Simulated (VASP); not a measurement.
Input of a VASP 6.6.1 run:

The input INCAR:

```
PREC = Accurate ; ENCUT = 500
EDIFF = 1E-6 ; ISMEAR = -1
SIGMA = 0.05 ; LREAL = False
LASPH = True ; NELM = 120
ALGO = Normal ; ISIF = 2
LWAVE = False ; LCHARG = False
GGA = PE ; NBANDS = 15
GGA_COMPAT = False
```

File KPOINTS:

```
regular mesh
0
Gamma
  14 14 14
```

The input POSCAR:

```
TiSi
1.0
    2.6266452060      0.0000000000      0.0000000000
    0.0000000000      2.6266452060      0.0000000000
    0.0000000000      0.0000000000      2.6266452060
Ti Si
1 1
Direct
    0.0000000000      0.0000000000      0.0000000000
    0.5000000000      0.5000000000      0.5000000000
```

Potentials or basis: VASP PAW PBE potentials, release 64 (Ti_sv, Si).

Command:

```console
$ cat potpaw_PBE.64/Ti_sv/POTCAR potpaw_PBE.64/Si/POTCAR > POTCAR
$ mpirun -np 1 vasp_std > vasp.out
```

Question: Predict the pressure.

Answer: 169.5 GPa.

Question: What does it give for the band gap on the k mesh?

Answer: Zero (bands 8 and 9 overlap by 4.09 eV).

Caveat: the cell stands under pressure.

Run time: the PBE single point behind this (2 atoms in its input) took 42 s of wall time on one MPI rank of Intel Xeon 8481C. The host was shared with other jobs.
